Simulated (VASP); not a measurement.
The system is Zn.

```
CELL_PARAMETERS angstrom
2.67000 0.00000 0.00000
-1.33500 2.31229 0.00000
0.00000 0.00000 4.96600
ATOMIC_POSITIONS crystal
Zn 0.33333 0.66667 0.25000
Zn 0.66667 0.33333 0.75000
```

* Program: VASP 6.6.1
* Task: relaxation of volume and atoms at fixed shape
* Functional: PBEsol
* Potentials or basis: VASP PAW PBE potentials, release 64 (Zn)
* Cutoff: 500 eV
* k mesh: 10 × 10 × 5
* Occupations: gaussian, width 0.02 eV
* Spin: no spin polarisation

At the start: pressure -5.5 GPa; volume 15.33 Å³/atom.

Question: How do energy, volume and symmetry change on relaxing?

Answer: Over 3 steps the energy falls by 19.4 meV/atom and the volume is 14.28 Å³/atom (-6.9 %); space group P6_3/mmc (No. 194, to 0.1 Å) before and after.

Step by step:
```csv
step,energy change (eV),largest force (eV/Å),pressure (GPa),volume (Å³)
1,0.0000,0.0000,-5.49,30.66
2,-0.0384,0.0000,0.55,28.39
3,-0.0387,0.0000,0.03,28.55
```

Final structure:
```cif
data_structure
_symmetry_space_group_name_H-M 'P 1'
_symmetry_Int_Tables_number 1
_cell_length_a 2.6074
_cell_length_b 2.6074
_cell_length_c 4.8496
_cell_angle_alpha 90.000
_cell_angle_beta 90.000
_cell_angle_gamma 120.000
_cell_volume 28.55
loop_
_atom_site_label
_atom_site_type_symbol
_atom_site_fract_x
_atom_site_fract_y
_atom_site_fract_z
_atom_site_occupancy
Zn1 Zn 0.33333 0.66667 0.25000 1
Zn2 Zn 0.66667 0.33333 0.75000 1
```

Caveat: the PAW data sets were made with another functional, which shifts forces and pressure a little.

Time and hardware: the PBEsol cell relaxation behind this (2 atoms in its input) took 48 s of wall time on one MPI rank of Intel Xeon 8481C. Command: `mpirun -np 1 vasp_std > vasp.out`. The host was shared with other jobs, which can slow a run.
